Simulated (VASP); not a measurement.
# InGaAs2 (R3m) in VASP: single point with r2SCAN

Aim: the single point of InGaAs2 with r2SCAN.

Everything below comes from runs of VASP 6.6.1. Logs are shortened: lines on timing, memory, paths and dates and some standing lists are left out, and cuts for length are marked.

### 1 The cell of the first run

Symmetry: R3m, No. 160, trigonal system. Conventional cell: a = 4.166 Å, b = 4.166 Å, c = 20.455 Å, α = 90.00°, β = 90.00°, γ = 120.00°. Ga (site symmetry 3m) has 4 As at 2.45 to 2.52 Å within 3.2 Å. In (site symmetry 3m) has 4 As at 2.59 to 2.64 Å within 3.4 Å. Within 3.3 Å of As (site symmetry 3m) lie 3 Ga at 2.52 Å and 1 In at 2.64 Å. As (site symmetry 3m) has 1 Ga at 2.45 Å and 3 In at 2.59 Å within 3.2 Å.

### 2 Single point, r2SCAN

File POSCAR:

```
InGaAs2
1.0
    2.0828440003      1.2025305443      6.8182496306
   -2.0828440003      1.2025305443      6.8182496306
    0.0000000000     -2.4050610885      6.8182496306
Ga In As
1 1 2
Direct
    0.9998853151     -0.0001146849     -0.0001146849
    0.4995097794      0.4995097794      0.4995097794
    0.3703333142      0.3703333142      0.3703333142
    0.8802715914      0.8802715914      0.8802715914
```

File INCAR.step1:

```
ALGO     = Normal         # electronic algorithm
EDIFF    = 1E-4           # SCF threshold, eV
ENCUT    = 520            # plane-wave cutoff, eV
GGA      = PE             # functional
ISMEAR   = -1             # smearing method
LASPH    = True           # aspherical terms in the spheres
LCHARG   = False          # write CHGCAR
LREAL    = False          # projectors in reciprocal space
LWAVE    = True           # write WAVECAR
NBANDS   = 26             # bands
NELM     = 100            # most SCF steps
PREC     = Accurate       # precision mode
SIGMA    = 0.02           # smearing width, eV
```

File INCAR.step2:

```
ALGO     = Normal         # electronic algorithm
EDIFF    = 1E-6           # SCF threshold, eV
ENCUT    = 520            # plane-wave cutoff, eV
ISIF     = 2              # what is computed and relaxed
ISMEAR   = -1             # smearing method
ISTART   = 1            
LASPH    = True           # aspherical terms in the spheres
LCHARG   = False          # write CHGCAR
LMIXTAU  = True         
LREAL    = False          # projectors in reciprocal space
LWAVE    = False          # write WAVECAR
METAGGA  = R2SCAN         # meta-GGA
NBANDS   = 26             # bands
NELM     = 100            # most SCF steps
PREC     = Accurate       # precision mode
SIGMA    = 0.02           # smearing width, eV
```

File KPOINTS:

```
k-points
0
Gamma
  6 6 6
```

Potentials or basis: VASP PAW PBE potentials, release 64 (Ga_d, In_d, As).

Run with:

```sh
$ cat potpaw_PBE.64/Ga_d/POTCAR potpaw_PBE.64/In_d/POTCAR potpaw_PBE.64/As/POTCAR > POTCAR
$ cp INCAR.step1 INCAR
$ mpirun -np 1 vasp_std > vasp.out
$ cp INCAR.step2 INCAR
$ mpirun -np 1 vasp_std > vasp.out
```

OUTCAR:

```text
EDIFF = 1E-6
   ENCUT = 520
   ISIF = 2
   ISMEAR = -1
   ISTART = 1
   LASPH = True
   LREAL = False
   METAGGA = R2SCAN
   NELM = 100
   PREC = Accurate

 ion  position               nearest neighbor table
   1  1.000  1.000  1.000-   4 2.45   3 2.52   3 2.52   3 2.52
   2  0.500  0.500  0.500-   4 2.59   4 2.59   4 2.59   3 2.64
   3  0.370  0.370  0.370-   1 2.52   1 2.52   1 2.52   2 2.64
   4  0.880  0.880  0.880-   1 2.45   2 2.59   2 2.59   2 2.59

  LATTYP: Found a trigonal (rhomboedric) cell.
 ALAT       =     7.2299963254
 COS(alpha) =     0.8340155783

  Lattice vectors:

 A1 = (   2.0828440003,   1.2025305443,   6.8182496306)
 A2 = (  -2.0828440003,   1.2025305443,   6.8182496306)
 A3 = (   0.0000000000,  -2.4050610885,   6.8182496306)

Analysis of symmetry for initial positions (statically):
=====================================================================
 Subroutine PRICEL returns:
 Original cell was already a primitive cell.

 Routine SETGRP: Setting up the symmetry group for a
 trigonal (rhombohedral) supercell.

 Subroutine GETGRP returns: Found  6 space group operations
 (whereof  6 operations were pure point group operations)
 out of a pool of 12 trial point group operations.

The static configuration has the point symmetry C_3v.

Analysis of symmetry for dynamics (positions and initial velocities):
=====================================================================
 Subroutine PRICEL returns:
 Original cell was already a primitive cell.

 Routine SETGRP: Setting up the symmetry group for a
 trigonal (rhombohedral) supercell.

 Subroutine GETGRP returns: Found  6 space group operations
 (whereof  6 operations were pure point group operations)
 out of a pool of 12 trial point group operations.

The dynamic configuration has the point symmetry C_3v.

 Subroutine INISYM returns: Found  6 space group operations
 (whereof  6 operations are pure point group operations),
 and found     1 'primitive' translations

----------------------------------------------------------------------------------------

                                     Primitive cell

  volume of cell :     102.4653

  direct lattice vectors                    reciprocal lattice vectors
     2.082844000  1.202530544  6.818249631     0.240056384  0.138596618  0.048888403
[... 89 lines left out ...]
   NELM   =    100;   NELMIN=  2; NELMDL=  0     # of ELM steps
   EDIFF  = 0.1E-05   stopping-criterion for ELM
   LREAL  =      F    real-space projection
   EDIFFG = 0.1E-04   stopping-criterion for IOM
   NSW    =      0    number of steps for IOM
   IBRION =     -1    ionic relax: 0-MD 1-quasi-New 2-CG
   NFREE  =      0    steps in history (QN), initial steepest desc. (CG)
   ISIF   =      2    stress and relaxation
   ISYM   =      2    0-nonsym 1-usesym 2-fastsym
   POTIM  = 0.5000    time-step for ionic-motion
   TEBEG  =    0.0;   TEEND  =   0.0 temperature during run
   PSTRESS=    0.0 pullay stress
   NELECT =      36.0000    total number of electrons
   NUPDOWN=      -1.0000    fix difference up-down
   EMIN   =  10.00;   EMAX   =-10.00  energy-range for DOS
   EFERMI =   0.00;   METHOD = LEGACY
   ISMEAR =    -1;   SIGMA  =   0.02  broadening in eV -4-tet -1-fermi 0-gaus
   EFERMI_NEDOS =   21; number of points for ismear=-14 and -15
   IALGO  =     38    algorithm
   IMIX   =      4    mixing-type and parameters
     AMIX     =   0.40;   BMIX     =  1.00
     AMIX_MAG =   1.60;   BMIX_MAG =  1.00
  volume/ion in A,a.u.               =      25.62       172.87
  Fermi-wavevector in a.u.,A,eV,Ry     =   1.155181  2.182975 18.156198  1.334443
  Thomas-Fermi vector in A             =   2.291811
   LORBIT       =      0    0 simple, 1 ext, 2 COOP (PROOUT), +10 PAW based schemes
   METAGGA = R2SCAN    functional components
   LHFCALC =     F    Hartree Fock is set to
   AEXX    =    0.0000 exact exchange contribution
   IVDW    =     0    specifies the selected vdW correction
   LEPSILON=     F    determine dielectric tensor
   LRPA    =     F    only Hartree local field effects (RPA)
 non-spin polarized calculation
  energy-cutoff  :      520.00
  volume of cell :      102.47
 maximum number of plane-waves:      2791
 NGX is ok and might be reduce to    54
   NGX = 27   NGY = 27   NGZ = 27

 number of electron      36.0000006 magnetization

 Free energy of the ion-electron system (eV)
  ---------------------------------------------------
  ext. energy  EPLUGINS =         0.00000000
  ---------------------------------------------------
  free energy    TOTEN  =       -64.96341475 eV

  energy without entropy =      -64.96329564  energy(sigma->0) =      -64.96335520

 E-fermi :   3.9787     XC(G=0):  -9.8420

 val. band max:        3.9155678895   @ k =   0.0000   0.0000   0.0000
 cond. band min:       4.0266641278   @ k =   0.0000   0.0000   0.0000
 fundamental gap:      0.1110962383
 Fermi energy:         3.9787135859

 k-point     1 :       0.0000    0.0000    0.0000
  band No.  band energies     occupation
      1     -11.5021      2.00000
      2     -11.4391      2.00000
      3     -11.4391      2.00000
      4     -11.3807      2.00000
      5     -11.3807      2.00000
      6     -11.0080      2.00000
[... 685 lines left out ...]
     25      11.6844      0.00000
     26      12.2318      0.00000

 [... further k-points ...]

------------------------ aborting loop because EDIFF is reached ----------------------------------------

  FORCE on cell =-STRESS in cart. coord.  units (eV):
  Direction    XX          YY          ZZ          XY          YZ          ZX
  --------------------------------------------------------------------------------------
  -------------------------------------------------------------------------------------
  Total        0.0223569      0.0223569      0.0067437      0.0000000      0.0000000      0.0000000
  in kB        0.3495784      0.3495784      0.1054468      0.0000000      0.0000000      0.0000000
  external PRESSURE =       0.2682012 kB  Pullay stress =       0.0000000 kB

 VOLUME and BASIS-vectors are now :
 -----------------------------------------------------------------------------
  energy-cutoff  :      520.00
  volume of cell :      102.47
      direct lattice vectors                 reciprocal lattice vectors
     2.082844000  1.202530544  6.818249631     0.240056384  0.138596618  0.048888403
    -2.082844000  1.202530544  6.818249631    -0.240056384  0.138596618  0.048888403
     0.000000000 -2.405061089  6.818249631     0.000000000 -0.277193236  0.048888403

 POSITION                                       TOTAL-FORCE (eV/Angst)
 -----------------------------------------------------------------------------------
      0.00000      0.00000     20.45240         0.000000      0.000000      0.008170
      0.00000      0.00000     10.21735         0.000000     -0.000000     -0.000486
      0.00000      0.00000      7.57507         0.000000      0.000000      0.000928
      0.00000      0.00000     18.00573         0.000000     -0.000000     -0.008612
 -----------------------------------------------------------------------------------
    total drift:                               -0.000000      0.000000      0.007807

  FREE ENERGIE OF THE ION-ELECTRON SYSTEM (eV)
  ---------------------------------------------------
  free  energy   TOTEN  =       -64.9634147501 eV

  energy  without entropy=      -64.9632956406  energy(sigma->0) =      -64.96335520
```

Wall time 22 min (1 thread of Intel Xeon Platinum 8259CL at 2.50GHz (Skylake/Cascade Lake), shared host); peak memory 0.47 GiB.

Results:

* Free energy: -64.9634 eV
* Pressure: 0.0 GPa
* Largest force: 0.009 eV/Å
* Band gap on the k mesh: 0.11 eV

Forces on the atoms (eV/Å):
```
Ga   0.000  0.000  0.008
In   0.000  0.000  0.000
As   0.000  0.000  0.001
As   0.000  0.000 -0.009
```

Caveat: the PAW data sets were made with another functional, which shifts forces and pressure a little; spin-orbit coupling is left out, which moves the levels of the heavy elements.
